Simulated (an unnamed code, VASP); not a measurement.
## Two plane-wave programs on AlN

The input INCAR:

```
SYSTEM = AlN
  ALGO = Normal
  EDIFF = 1E-6
  ENCUT = 520
  GGA = CA
  ISIF = 2
  ISMEAR = 0
  LASPH = .True.
  LCHARG = .True.
  LELF = .True.
  LREAL = .False.
  LVHAR = .True.
  LWAVE = .False.
  NBANDS = 26
  NELM = 60
  PREC = Accurate
  SIGMA = 0.05
```

File KPOINTS:

```
k-points
0
Gamma
  8 6 4
  0 0 0
```

POSCAR

```
AlN
1.0
   -1.6378403119      2.8368226349      0.0000000000
    0.0000000000      0.0000000000      4.1006264518
    4.9135209358      2.8368226349      0.0000000000
Al N
4 4
Direct
    0.5466389486      0.7500000000      0.2074494684
    1.0000000000      0.7500000000      0.6666666667
    0.0000000000      0.2500000000      0.3333333333
    0.5000000000      0.2500000000      0.8333333333
    0.5000000000      0.2500000000      0.1666666667
    1.0000000000      0.2500000000      0.6666666667
    0.0000000000      0.7500000000      0.3333333333
    0.5000000000      0.7500000000      0.8333333333
```

Input for the unnamed code:

```yaml
crystal:
  lattice:
    - [-1.6378403119, 2.8368226349, 0.0]
    - [0.0, 0.0, 4.1006264518]
    - [4.9135209358, 2.8368226349, 0.0]
  atoms:
    - { symbol: Al, position: [0.5466389486, 0.75, 0.2074494684] }
    - { symbol: Al, position: [1.0, 0.75, 0.6666666667] }
    - { symbol: Al, position: [0.0, 0.25, 0.3333333333] }
    - { symbol: Al, position: [0.5, 0.25, 0.8333333333] }
    - { symbol: "N", position: [0.5, 0.25, 0.1666666667] }
    - { symbol: "N", position: [1.0, 0.25, 0.6666666667] }
    - { symbol: "N", position: [0.0, 0.75, 0.3333333333] }
    - { symbol: "N", position: [0.5, 0.75, 0.8333333333] }
basis:
  ecutwfc: 420
kpoints:
  mp_grid: { grid: [8, 6, 4] }
hamiltonian:
  xc: lda
  pseudopotentials: { kind: paw, paw: { folder: soft_1 } }
scf:
  occupations: { method: gaussian, width: 0.05 }
output:
  forces: true
  stress: true
  eigenvalues: true
```

Alike in both runs: task single point; functional LDA; k mesh 8 × 6 × 4; occupations gaussian, width 0.05 eV; no spin polarisation.

```csv
,VASP,unnamed code
version,VASP 6.6.1,unnamed code
potentials or method,"VASP PAW LDA potentials, release 64 (Al, N), cutoff 520 eV","scalar-relativistic, plane waves, PAW"
valence electrons in the cell,32,32
```

|  | VASP | unnamed code | unnamed code less VASP |
| --- | --- | --- | --- |
| gap on the k mesh at the Fermi level (eV) | 3.27 | 3.26 | -0.004 |
| least direct gap on the mesh (eV) | 3.27 | 3.26 | -0.004 |
| pressure (GPa) | 4.6 | 3.8 | -0.73 |
| traceless stress, the component that is largest in VASP (GPa) | 11.20 | 10.86 | -0.342 |
| rms of the force components (eV/Å) | 1.870 | 1.840 | -0.0302 |

LDA's correlation is that of Perdew and Zunger in VASP and of Perdew and Wang (1992) in the unnamed code. Atom by atom the forces differ by 0.032 eV/Å (rms over components).

Run times:

|  | unnamed code | VASP |
| --- | --- | --- |
| wall time | 10 s | not given |
| run on | 2 threads | 1 core |
| processor | Arm Neoverse N1 | AMD EPYC 7R13 |
| launch command | `dft run input.yaml --threads 2 --pin off --max-ram 4096MiB --backend cpu --events-out ev --progress --plain --runs-dir out` | `mpirun -np 1 vasp_std > vasp.out` |

Each time is that of a single run on a shared host, so it is rough. A run may also have computed things that aren't shown. The unnamed code was a development build.
